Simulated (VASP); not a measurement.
# SnGeP6 (P3m1) in VASP: notebook

The runs below take SnGeP6 through single point, with PBE.

Everything below comes from runs of VASP 6.6.1. Logs are shortened: lines on timing, memory, paths and dates and some standing lists are left out, and cuts for length are marked.

## 1. The cell of the first run

Symmetry: P3m1, No. 156, trigonal system. Conventional cell: a = 7.015 Å, b = 7.015 Å, c = 4.861 Å, α = 90.00°, β = 90.00°, γ = 120.00°. Within 3.6 Å of Sn (site symmetry 3m) lie 9 P at 2.69 to 3.31 Å. Ge (site symmetry 3m) has 3 P at 2.43 Å within 3.2 Å. P (site symmetry m) has 2 P at 2.23 Å and 1 Sn at 2.69 Å within 2.9 Å. Within 2.9 Å of P (site symmetry m) lie 2 P at 2.23 Å and 1 Ge at 2.43 Å and 1 Sn at 2.86 Å.

The cell was generated, and may not be a known phase.

## 2. Single point, PBE

File INCAR:

```
SYSTEM = SnGeP6
PREC     = Accurate       ! precision mode
ENCUT    = 500            ! plane-wave cutoff, eV
EDIFF    = 1E-6           ! SCF threshold, eV
ISMEAR   = 0              ! smearing method
SIGMA    = 0.2            ! smearing width, eV
LREAL    = .FALSE.        ! projectors in reciprocal space
LASPH    = .TRUE.         ! aspherical terms in the spheres
NELM     = 120            ! most SCF steps
ALGO     = Normal         ! electronic algorithm
ISIF     = 2              ! what is computed and relaxed
LWAVE    = .FALSE.        ! write WAVECAR
LCHARG   = .FALSE.        ! write CHGCAR
GGA      = PE             ! functional
NBANDS   = 39             ! bands
GGA_COMPAT= .FALSE.
```

File KPOINTS:

```
Automatic mesh
0
G
  3 3 3
  0 0 0
```

File POSCAR:

```
SnGeP6
1.0
    7.0154603616      0.0000000000      0.0000000000
   -3.5077301808      6.0755668924      0.0000000000
    0.0000000000      0.0000000000      4.8605657910
Sn Ge P
1 1 6
Direct
    0.3333333333      0.6666666667      0.5319369180
    0.6666666667      0.3333333333      0.2074713614
    0.1626952650      0.8373047350      0.1786009380
    0.1626952650      0.3253905300      0.1786009380
    0.6746094700      0.8373047350      0.1786009380
    0.4896224061      0.5103775939      0.9731468189
    0.4896224061      0.9792448121      0.9731468189
    0.0207551879      0.5103775939      0.9731468189
```

Potentials or basis: VASP PAW PBE potentials, release 64 (Sn_d, Ge_d, P).

On the command line:

```bash
$ cat potpaw_PBE.64/Sn_d/POTCAR potpaw_PBE.64/Ge_d/POTCAR potpaw_PBE.64/P/POTCAR > POTCAR
$ mpirun -np 1 vasp_std > vasp.out
```

OUTCAR:

```text
SYSTEM = SnGeP6
   PREC = Accurate
   ENCUT = 500
   EDIFF = 1E-6
   ISMEAR = 0
   LREAL = .FALSE.
   LASPH = .TRUE.
   NELM = 120
   ISIF = 2
   GGA = PE

 ion  position               nearest neighbor table
   1  0.333  0.667  0.532-   3 2.69   5 2.69   4 2.69   8 2.86   7 2.86   6 2.86   8 3.31   7 3.31
                             6 3.31
   2  0.667  0.333  0.207-   8 2.43   6 2.43   7 2.43
   3  0.163  0.837  0.179-   7 2.23   8 2.23   1 2.69
   4  0.163  0.325  0.179-   8 2.23   6 2.23   1 2.69
   5  0.675  0.837  0.179-   7 2.23   6 2.23   1 2.69
   6  0.490  0.510  0.973-   4 2.23   5 2.23   2 2.43   1 2.86   1 3.31
   7  0.490  0.979  0.973-   5 2.23   3 2.23   2 2.43   1 2.86   1 3.31
   8  0.021  0.510  0.973-   4 2.23   3 2.23   2 2.43   1 2.86   1 3.31

  LATTYP: Found a hexagonal cell.
 ALAT       =     7.0154603616
 C/A-ratio  =     0.6928363273

  Lattice vectors:

 A1 = (   7.0154603616,   0.0000000000,   0.0000000000)
 A2 = (  -3.5077301808,   6.0755668924,   0.0000000000)
 A3 = (   0.0000000000,   0.0000000000,   4.8605657910)

Analysis of symmetry for initial positions (statically):
=====================================================================
 Subroutine PRICEL returns:
 Original cell was already a primitive cell.

 Routine SETGRP: Setting up the symmetry group for a
 hexagonal supercell.

 Subroutine GETGRP returns: Found  6 space group operations
 (whereof  6 operations were pure point group operations)
 out of a pool of 24 trial point group operations.

The static configuration has the point symmetry C_3v.

Analysis of symmetry for dynamics (positions and initial velocities):
=====================================================================
 Subroutine PRICEL returns:
 Original cell was already a primitive cell.

 Routine SETGRP: Setting up the symmetry group for a
 hexagonal supercell.

 Subroutine GETGRP returns: Found  6 space group operations
 (whereof  6 operations were pure point group operations)
 out of a pool of 24 trial point group operations.

The dynamic configuration has the point symmetry C_3v.

 Subroutine INISYM returns: Found  6 space group operations
 (whereof  6 operations are pure point group operations),
 and found     1 'primitive' translations

----------------------------------------------------------------------------------------

                                     Primitive cell

  volume of cell :     207.1714

  direct lattice vectors                    reciprocal lattice vectors
     7.015460362  0.000000000  0.000000000     0.142542321  0.082296847  0.000000000
    -3.507730181  6.075566892  0.000000000     0.000000000  0.164593694  0.000000000
     0.000000000  0.000000000  4.860565791     0.000000000  0.000000000  0.205737365

  length of vectors
     7.015460362  7.015460362  4.860565791     0.164593694  0.164593694  0.205737365

  position of ions in fractional coordinates (direct lattice)
     0.333333333  0.666666667  0.531936918
     0.666666667  0.333333333  0.207471361
     0.162695265  0.837304735  0.178600938
     0.162695265  0.325390530  0.178600938
     0.674609470  0.837304735  0.178600938
     0.489622406  0.510377594  0.973146819
     0.489622406  0.979244812  0.973146819
     0.020755188  0.510377594  0.973146819

  ion indices of the primitive-cell ions
   primitive index   ion index
                 1           1
                 2           2
                 3           3
                 4           4
                 5           5
                 6           6
                 7           7
                 8           8

----------------------------------------------------------------------------------------

 KPOINTS: Automatic mesh

Automatic generation of k-mesh.
 Grid dimensions read from file:
 generate k-points for:    3    3    3

 Generating k-lattice:

  Cartesian coordinates                     Fractional coordinates (reciprocal lattice)
     0.047514107  0.027432282  0.000000000     0.333333333  0.000000000  0.000000000
     0.000000000  0.054864565  0.000000000     0.000000000  0.333333333  0.000000000
     0.000000000  0.000000000  0.068579122     0.000000000  0.000000000  0.333333333

  Length of vectors
     0.054864565  0.054864565  0.068579122

  Shift w.r.t. Gamma in fractional coordinates (k-lattice)
     0.000000000  0.000000000  0.000000000

 Subroutine IBZKPT returns following result:
 ===========================================

 Found      7 irreducible k-points:

 Following reciprocal coordinates:
            Coordinates               Weight
  0.000000  0.000000  0.000000      1.000000
  0.333333  0.000000  0.000000      6.000000
  0.333333  0.333333  0.000000      2.000000
  0.000000  0.000000  0.333333      2.000000
  0.333333  0.000000  0.333333      6.000000
  0.000000  0.333333  0.333333      6.000000
  0.333333  0.333333  0.333333      4.000000
   k-points           NKPTS =      7   k-points in BZ     NKDIM =      7   number of bands    NBANDS=     39
   number of dos      NEDOS =    301   number of ions     NIONS =      8
   total plane-waves  NPLWV = 104976
   dimension x,y,z NGX =    54 NGY =   54 NGZ =   36
   dimension x,y,z NGXF=   108 NGYF=  108 NGZF=   72
   ions per type =               1   1   6
   NGX,Y,Z   is equivalent  to a cutoff of  12.80, 12.80, 12.31 a.u.
   NGXF,Y,Z  is equivalent  to a cutoff of  25.59, 25.59, 24.63 a.u.
 SYSTEM =  SnGeP6
   PREC   = accura    normal or accurate (medium, high low for compatibility)
   ISTART =      0    job   : 0-new  1-cont  2-samecut
   ICHARG =      2    charge: 1-file 2-atom 10-const
   ISPIN  =      1    spin polarized calculation?
   LNONCOLLINEAR =      F non collinear calculations
   LSORBIT =      F    spin-orbit coupling
   LASPH  =      T    aspherical Exc in radial PAW
   ENCUT  =  500.0 eV  36.75 Ry    6.06 a.u.  12.79 12.79  8.86*2*pi/ulx,y,z
   NELM   =    120;   NELMIN=  2; NELMDL= -5     # of ELM steps
   EDIFF  = 0.1E-05   stopping-criterion for ELM
   LREAL  =      F    real-space projection
   EDIFFG = 0.1E-04   stopping-criterion for IOM
   NSW    =      0    number of steps for IOM
   IBRION =     -1    ionic relax: 0-MD 1-quasi-New 2-CG
   NFREE  =      0    steps in history (QN), initial steepest desc. (CG)
   ISIF   =      2    stress and relaxation
   ISYM   =      2    0-nonsym 1-usesym 2-fastsym
   POTIM  = 0.5000    time-step for ionic-motion
   TEBEG  =    0.0;   TEEND  =   0.0 temperature during run
   PSTRESS=    0.0 pullay stress
   NELECT =      58.0000    total number of electrons
   NUPDOWN=      -1.0000    fix difference up-down
   EMIN   =  10.00;   EMAX   =-10.00  energy-range for DOS
   EFERMI =   0.00;   METHOD = LEGACY
   ISMEAR =     0;   SIGMA  =   0.20  broadening in eV -4-tet -1-fermi 0-gaus
   EFERMI_NEDOS =   21; number of points for ismear=-14 and -15
   IALGO  =     38    algorithm
   IMIX   =      4    mixing-type and parameters
     AMIX     =   0.40;   BMIX     =  1.00
     AMIX_MAG =   1.60;   BMIX_MAG =  1.00
  volume/ion in A,a.u.               =      25.90       174.76
  Fermi-wavevector in a.u.,A,eV,Ry     =   1.070962  2.023825 15.605345  1.146960
  Thomas-Fermi vector in A             =   2.206688
   LORBIT       =      0    0 simple, 1 ext, 2 COOP (PROOUT), +10 PAW based schemes
   GGA     = PE    functional components
   LHFCALC =     F    Hartree Fock is set to
   AEXX    =    0.0000 exact exchange contribution
   IVDW    =     0    specifies the selected vdW correction
   LEPSILON=     F    determine dielectric tensor
   LRPA    =     F    only Hartree local field effects (RPA)
 non-spin polarized calculation
 Gauss-broadening in eV      SIGMA  =   0.20
  energy-cutoff  :      500.00
  volume of cell :      207.17
 maximum number of plane-waves:      5283
 NGX is ok and might be reduce to    54

 number of electron      57.9999982 magnetization

 Free energy of the ion-electron system (eV)
  ---------------------------------------------------
  ext. energy  EPLUGINS =         0.00000000
  ---------------------------------------------------
  free energy    TOTEN  =       -39.65266936 eV

  energy without entropy =      -39.61687642  energy(sigma->0) =      -39.63477289

 E-fermi :   3.9228     XC(G=0):  -8.5446

 val. band max:        3.8553738893   @ k =   0.0000   0.0000   0.3333
 cond. band min:       3.9713666320   @ k =   0.3333   0.3333   0.3333
 fundamental gap:      0.1159927427
 Fermi energy:         3.9228406628

 k-point     1 :       0.0000    0.0000    0.0000
  band No.  band energies     occupation
      1     -20.5259      2.00000
      2     -20.5259      2.00000
      3     -20.5004      2.00000
      4     -20.5004      2.00000
      5     -20.4936      2.00000
      6     -17.6172      2.00000
[... 31 lines left out ...]
     38       7.6963      0.00000
     39       8.3235      0.00000

 k-point     2 :       0.3333    0.0000    0.0000
  band No.  band energies     occupation
      1     -20.5259      2.00000
      2     -20.5259      2.00000
      3     -20.5004      2.00000
      4     -20.5004      2.00000
      5     -20.4936      2.00000
      6     -17.6172      2.00000
[... 31 lines left out ...]
     38       8.1641      0.00000
     39       8.4283      0.00000

 k-point     3 :       0.3333    0.3333    0.0000
  band No.  band energies     occupation
      1     -20.5259      2.00000
      2     -20.5259      2.00000
      3     -20.5004      2.00000
      4     -20.5004      2.00000
      5     -20.4936      2.00000
      6     -17.6172      2.00000
[... 31 lines left out ...]
     38       8.2561      0.00000
     39       8.3819      0.00000

 k-point     4 :       0.0000    0.0000    0.3333
  band No.  band energies     occupation
      1     -20.5259      2.00000
      2     -20.5259      2.00000
      3     -20.5005      2.00000
      4     -20.5005      2.00000
      5     -20.4933      2.00000
      6     -17.6207      2.00000
[... 31 lines left out ...]
     38       7.5754      0.00000
     39       8.1656      0.00000

 k-point     5 :       0.3333    0.0000    0.3333
  band No.  band energies     occupation
      1     -20.5259      2.00000
      2     -20.5259      2.00000
      3     -20.5005      2.00000
      4     -20.5005      2.00000
      5     -20.4933      2.00000
      6     -17.6207      2.00000
[... 31 lines left out ...]
     38       8.1521      0.00000
     39       8.4251      0.00000

 k-point     6 :       0.0000    0.3333    0.3333
  band No.  band energies     occupation
      1     -20.5259      2.00000
      2     -20.5259      2.00000
      3     -20.5005      2.00000
      4     -20.5005      2.00000
      5     -20.4933      2.00000
      6     -17.6207      2.00000
[... 31 lines left out ...]
     38       8.0451      0.00000
     39       8.2670      0.00000

 k-point     7 :       0.3333    0.3333    0.3333
  band No.  band energies     occupation
      1     -20.5259      2.00000
      2     -20.5259      2.00000
      3     -20.5005      2.00000
      4     -20.5005      2.00000
      5     -20.4933      2.00000
      6     -17.6207      2.00000
[... 31 lines left out ...]
     38       8.4962      0.00000
     39       8.5531      0.00000

------------------------ aborting loop because EDIFF is reached ----------------------------------------

  FORCE on cell =-STRESS in cart. coord.  units (eV):
  Direction    XX          YY          ZZ          XY          YZ          ZX
  --------------------------------------------------------------------------------------
  -------------------------------------------------------------------------------------
  Total        0.4277587      0.4277587     -0.5437142     -0.0000000     -0.0000000      0.0000000
  in kB        3.3081079      3.3081079     -4.2048593     -0.0000000     -0.0000000      0.0000000
  external PRESSURE =       0.8037855 kB  Pullay stress =       0.0000000 kB

 VOLUME and BASIS-vectors are now :
 -----------------------------------------------------------------------------
  energy-cutoff  :      500.00
  volume of cell :      207.17
      direct lattice vectors                 reciprocal lattice vectors
     7.015460362  0.000000000  0.000000000     0.142542321  0.082296847  0.000000000
    -3.507730181  6.075566892  0.000000000     0.000000000  0.164593694  0.000000000
     0.000000000  0.000000000  4.860565791     0.000000000  0.000000000  0.205737365

 POSITION                                       TOTAL-FORCE (eV/Angst)
 -----------------------------------------------------------------------------------
     -0.00000      4.05038      2.58551        -0.000000     -0.000000     -0.040531
      3.50773      2.02519      1.00843        -0.000000     -0.000000     -0.041720
     -1.79566      5.08710      0.86810         0.052923     -0.030555     -0.025215
      0.00000      1.97693      0.86810        -0.000000      0.061110     -0.025215
      1.79566      5.08710      0.86810        -0.052923     -0.030555     -0.025215
      1.64466      3.10083      4.73004         0.000778     -0.000449      0.052632
      0.00000      5.94947      4.73004        -0.000000      0.000899      0.052632
     -1.64466      3.10083      4.73004        -0.000778     -0.000449      0.052632
 -----------------------------------------------------------------------------------
    total drift:                               -0.000001     -0.000002     -0.001351

  FREE ENERGIE OF THE ION-ELECTRON SYSTEM (eV)
  ---------------------------------------------------
  free  energy   TOTEN  =       -39.6526693599 eV

  energy  without entropy=      -39.6168764189  energy(sigma->0) =      -39.63477289
```

Wall time 81 s (1 thread of Intel Xeon 8481C, shared host); peak memory 0.33 GiB.

Results:

* Free energy: -39.6527 eV
* Pressure: 0.1 GPa
* Largest force: 0.066 eV/Å
* Band gap on the k mesh: 0.12 eV (least direct gap 0.33 eV)

Forces in eV/Å, atoms in the order of the input:
```
Sn   0.000  0.000 -0.041
Ge   0.000  0.000 -0.042
P    0.053 -0.031 -0.025
P    0.000  0.061 -0.025
P   -0.053 -0.031 -0.025
P    0.001  0.000  0.053
P    0.000  0.001  0.053
P   -0.001  0.000  0.053
```

Levels at points of the mesh, in eV from the valence-band top:
| k point | band 27 | band 28 | band 29 | band 30 | band 31 | band 32 |
| --- | --- | --- | --- | --- | --- | --- |
| (0.00, 0.00, 0.00) | -1.86 | -0.18 | -0.18 | 0.99 | 1.32 | 1.32 |

Caveat: the k points lie up to 0.43 Å⁻¹ apart; spin-orbit coupling is left out, which moves the levels of the heavy elements. A k mesh can miss the band edges.

[end of part 1 of 2]

The gap in the log of VASP goes by the Fermi energy; the results here count the filled bands.